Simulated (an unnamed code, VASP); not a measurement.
Au in VASP and in the unnamed code

The input INCAR:

```
SYSTEM = Au
ALGO = Fast
EDIFF = 1E-7
ENCUT = 520
GGA = PS
ISIF = 2
ISMEAR = 0
LASPH = .True.
LCHARG = .False.
LREAL = .False.
LWAVE = .False.
NBANDS = 12
NELM = 80
PREC = Accurate
SIGMA = 0.15
```

File KPOINTS:

```
k-points
0
Gamma
  22 22 22
  0 0 0
```

The input POSCAR:

```
Au
1.0
   -1.8603152040      1.8603152040      1.3152428492
    1.8603152040     -1.8603152040      1.3152428492
    1.8603152040      1.8603152040     -1.3152428492
Au
1
Direct
    0.0000000000      0.0000000000      0.0000000000
```

Input for the unnamed code:

```yaml
crystal:
  lattice:
    - [-1.860315204, 1.860315204, 1.3152428492]
    - [1.860315204, -1.860315204, 1.3152428492]
    - [1.860315204, 1.860315204, -1.3152428492]
  atoms:
    - { symbol: Au, position: [0.0, 0.0, 0.0] }
basis:
  ecutwfc: 420
kpoints:
  mp_grid: { grid: [22, 22, 22] }
hamiltonian:
  xc: pbesol
scf:
  occupations: { method: gaussian, width: 0.15 }
output:
  forces: true
  stress: true
  eigenvalues: true
```

Alike in both runs: task single point; functional PBEsol; k mesh 22 × 22 × 22; occupations gaussian, width 0.15 eV; no spin polarisation.

```csv
,VASP,unnamed code
version,VASP 6.6.1,unnamed code
potentials or method,"VASP PAW PBE potentials, release 64 (Au)","scalar-relativistic, plane waves, PAW"
plane-wave cutoff (eV),520,420
valence electrons in the cell,11,19
```

|  | VASP | unnamed code | unnamed code less VASP |
| --- | --- | --- | --- |
| gap on the k mesh at the Fermi level (eV) | none | none | - |
| pressure (GPa) | -2.4 | -2.2 | +0.22 |
| traceless stress, the component that is largest in VASP (GPa) | 12.62 | 12.72 | +0.094 |

VASP's potentials were made for PBE, not for PBEsol. A gap of «none» marks a metal or a gap that the smearing closes. The functional is the same, so the differences come from potentials, cutoffs and numerics. VASP's potentials hold 11 valence electrons a cell and the unnamed code's 19, so a difference there can come from the potentials and not from the codes.

Spin-orbit coupling is off throughout.

Cost of the runs:

|  | VASP | unnamed code |
| --- | --- | --- |
| wall time | not given | 21 s |
| run on | 1 core | 1 thread |
| processor | Intel Xeon 8259CL | Intel Xeon at 2.5 GHz (Skylake/Cascade Lake) |
| launch command | `mpirun -np 1 vasp_std > vasp.out` | `dft run input.yaml --threads 1 --pin off --max-ram 2560MiB --backend cpu --events-out ev --progress --plain --runs-dir out` |

Each time is that of a single run on a host shared with other jobs, which can slow it. A run may also have computed things that aren't shown. The unnamed code was a development build.
